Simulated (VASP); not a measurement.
Set up this calculation in VASP 6.6.1, as the native input.

```yaml
Task: single point
Functional: PBEsol
Potentials_or_basis: VASP PAW PBE potentials, release 64 (P)
Cutoff: 520 eV
k_mesh: 24 × 24 × 12
Occupations: gaussian, width 0.15 eV
Spin: no spin polarisation
Dipole_correction: no
Further_INCAR_settings: ALGO = Normal; EDIFF = 1e-07; NBANDS = 12
```

The structure of P lies in POSCAR:

```
P
1.0
    2.6295161364      0.0000000000      0.0052449062
    0.0000000000      2.6293955280      0.0000000000
   -0.0106943836      0.0000000000      4.7929475527
P
2
Direct
    0.0000000000      0.0000000000      0.2500000000
    1.0000000000      0.0000000000      0.7500000000
```

This cell differs from its parent crystal: strain +0.080 along x and y, +0.000 along z.

These files were run (other wordings do the same):

INCAR

```
  PREC = Accurate
  ENCUT = 520
  EDIFF = 1E-7
  ISMEAR = 0
  SIGMA = 0.15
  LREAL = F
  LASPH = T
  NELM = 80
  ALGO = Normal
  ISIF = 2
  LWAVE = F
  LCHARG = F
  GGA = PS
  NBANDS = 12
```

KPOINTS

```
Automatic mesh
0
Gamma
  24 24 12
```

Potentials or basis: VASP PAW PBE potentials, release 64 (P).

Run with:

```console
$ cat potpaw_PBE.64/P/POTCAR > POTCAR
$ mpirun -np 1 vasp_std > vasp.out
```

Results of the run:

```yaml
Pressure: -12.1 GPa
Band_gap_on_the_k_mesh: zero (bands 5 and 6 overlap by 8.04 eV)
```

Caveat: the cell differs from its parent crystal (strain +0.080 along x and y, +0.000 along z); the stress differs along the axes, from -17 to -2 GPa; the PAW data sets were made with another functional, which shifts forces and pressure a little.

Run time: 4.5 min on 1 thread of AMD EPYC 9R45 96-Core Processor (Zen 5), on a shared host, peak memory 0.58 GiB.
